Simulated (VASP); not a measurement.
Crystal: TbBeC.

```
Tb Be C
1.0
    -1.71096    2.92582    0.00956
     0.01426    0.02079    3.81715
     4.99789    2.84789    0.03465
Tb Be C
2 2 2
Direct
  0.00136 0.00652 0.32727
  0.42074 0.94773 0.81790
  0.00166 0.47446 0.00511
  0.52304 0.49099 0.50291
  0.52730 0.49930 0.15664
  0.02591 0.58101 0.69018
```

```yaml
Program: VASP 6.6.1
Task: relaxation of cell and atoms
Functional: PBE
Potentials_or_basis: VASP PAW PBE potentials, release 64 (Tb_3, Be, C), 4f in core
Cutoff: 600 eV
k_mesh: 6 × 6 × 4
Occupations: gaussian, width 0.2 eV
Spin: no spin polarisation
```

At the start: pressure 8.9 GPa; volume 12.40 Å³/atom.

Q: How do energy, volume and symmetry change on relaxing?

A: Over 14 steps the energy falls by 241.1 meV/atom and the volume is 12.52 Å³/atom (+0.9 %); space group P1 (No. 1, to 0.1 Å) before, P-6m2 (No. 187, to 0.1 Å).

The path:
```
step  energy change (eV)  largest force (eV/Å)  pressure (GPa)  volume (Å³)
   1              0.0000                5.5370            8.92        74.41
   2             -0.9739                0.7104           -9.09        82.02
   3             -1.0476                0.9411           -5.77        79.68
   4             -1.3246                0.7383            0.22        75.40
   5             -1.3415                0.6861            2.43        74.12
   6             -1.4128                0.3875            0.70        74.82
   7             -1.4206                0.2736            0.03        75.15
   8             -1.4410                0.1490           -0.38        75.31
   9             -1.4426                0.1046           -0.49        75.36
  10             -1.4452                0.0675            0.34        74.90
  11             -1.4452                0.0676            0.34        74.90
  12             -1.4462                0.0428            0.01        75.08
  13             -1.4462                0.0405           -0.08        75.13
  14             -1.4465                0.0157           -0.03        75.10
```

Final structure:
```yaml
crystal:
  lattice:
    - [-1.68207, 2.91464, 0.00060]
    - [0.00029, -0.00211, 3.82767]
    - [5.04799, 2.91687, 0.00020]
  atoms:
    - { symbol: Tb, position: [0.00067, 0.00024, 0.33297] }
    - { symbol: Tb, position: [0.49918, 0.00002, 0.83285] }
    - { symbol: Be, position: [0.99903, 0.50013, 0.00018] }
    - { symbol: Be, position: [0.50087, 0.50016, 0.50016] }
    - { symbol: C, position: [0.49996, 0.49966, 0.16680] }
    - { symbol: C, position: [0.00029, 0.49978, 0.66703] }
```

Cost: the PBE cell relaxation behind this (6 atoms in its input) needed 7 min of wall time on one MPI rank of Intel Xeon 6975P-C (Granite Rapids). Launch command: `mpirun -np 1 vasp_std > vasp.out`. The host was shared with other jobs, which can slow a run.
